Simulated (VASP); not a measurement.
Write the native input for VASP 6.6.1 that does the following.

```yaml
Task: single point
Functional: PBE
Potentials_or_basis: VASP PAW PBE potentials, release 64 (Be, Te)
Cutoff: 520 eV
k_mesh: 6 × 6 × 6
Occupations: gaussian, width 0.1 eV
Spin: no spin polarisation
Dipole_correction: no
Further_INCAR_settings: ALGO = Normal; EDIFF = 1e-06; NBANDS = 16
```

The structure of BeTe lies in POSCAR:

```
BeTe
1.0
   -2.8337287420      0.0004689449     -2.8335989710
   -2.8339934813     -2.8311457809      0.0007971577
   -5.6606379632      2.8228035925      2.8259774577
Be Te
2 2
Direct
    0.8752191637      0.8744621908      0.3751389976
    0.3746691241      0.3752153127      0.8751432344
    0.9999044546      1.0006653480     -0.0001684386
    0.5002072577      0.4996571486      0.4998862066
```

One way to write it, as run:

INCAR

```
SYSTEM = BeTe
  PREC = Accurate
  ENCUT = 520
  EDIFF = 1E-6
  ISMEAR = 0
  SIGMA = 0.1
  LREAL = .False.
  LASPH = .True.
  NELM = 100
  ALGO = Normal
  ISIF = 2
  LWAVE = .False.
  LCHARG = .False.
  GGA = PE
  NBANDS = 16
```

KPOINTS

```
regular mesh
0
Gamma
  6 6 6
  0 0 0
```

Potentials or basis: VASP PAW PBE potentials, release 64 (Be, Te).

Launch:

```sh
$ cat potpaw_PBE.64/Be/POTCAR potpaw_PBE.64/Te/POTCAR > POTCAR
$ mpirun -np 1 vasp_std > vasp.out
```

Results of the run:

```
Pressure               : 0.2 GPa
Largest force          : 0.015 eV/Å
Band gap on the k mesh : 2.00 eV
```

Caveat: spin-orbit coupling is left out, which moves the levels of the heavy elements.

It took 69 s on 1 thread of Intel(R) Xeon(R) 6975P-C (Granite Rapids), with other jobs on the host, peak memory 0.3 GiB.
